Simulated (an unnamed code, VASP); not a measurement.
# Ba in VASP and in the unnamed code

INCAR

```
SYSTEM = Ba
PREC     = Accurate       ! precision mode
ENCUT    = 520            ! plane-wave cutoff, eV
EDIFF    = 1E-6           ! SCF threshold, eV
ISMEAR   = 0              ! smearing method
SIGMA    = 0.15           ! smearing width, eV
LREAL    = .FALSE.        ! projectors in reciprocal space
LASPH    = .TRUE.         ! aspherical terms in the spheres
NELM     = 100            ! most SCF steps
ALGO     = Fast           ! electronic algorithm
ISIF     = 2              ! what is computed and relaxed
LWAVE    = .FALSE.        ! write WAVECAR
LCHARG   = .FALSE.        ! write CHGCAR
GGA      = PS             ! functional
NBANDS   = 17             ! bands
```

File KPOINTS:

```
Automatic mesh
0
G
  9 9 12
  0 0 0
```

Contents of POSCAR:

```
Ba
1.0
    6.7861850613      0.0000000000      0.0000000000
   -3.3930925307      5.8770086578      0.0000000000
    0.0000000000      0.0000000000      3.9680344532
Ba
2
Direct
    0.3333333333      0.6666666667      0.5000000000
    0.6666666667      0.3333333333      0.5000000000
```

Input for the unnamed code:

```yaml
crystal:
  lattice:
    - [6.7861850613, 0.0, 0.0]
    - [-3.3930925307, 5.8770086578, 0.0]
    - [0.0, 0.0, 3.9680344532]
  atoms:
    - { symbol: Ba, position: [0.3333333333, 0.6666666667, 0.5] }
    - { symbol: Ba, position: [0.6666666667, 0.3333333333, 0.5] }
basis:
  ecutwfc: 420
kpoints:
  mp_grid: { grid: [9, 9, 12] }
hamiltonian:
  xc: pbesol
scf:
  occupations: { method: gaussian, width: 0.15 }
output:
  forces: true
  stress: true
  eigenvalues: true
```

Change from the starting cell: strain -0.030 along x and y, +0.015 along z, atoms carried along.

Alike in both runs: task single point; functional PBEsol; k mesh 9 × 9 × 12; occupations gaussian, width 0.15 eV; no spin polarisation.

```csv
,VASP,unnamed code
version,VASP 6.6.1,unnamed code
potentials or method,"VASP PAW PBE potentials, release 64 (Ba_sv)","scalar-relativistic, plane waves, PAW"
plane-wave cutoff (eV),520,420
valence electrons in the cell,20,20
```

```tsv
	VASP	unnamed code	unnamed code less VASP
gap on the k mesh at the Fermi level (eV)	none	none	-
pressure (GPa)	-0.1	-0.2	-0.07
traceless stress, the component that is largest in VASP (GPa)	-0.80	-0.81	-0.011
```

VASP's potentials were made for PBE, not for PBEsol. A gap of «none» marks a metal or a gap that the smearing closes.

Neither program's run includes spin-orbit coupling.
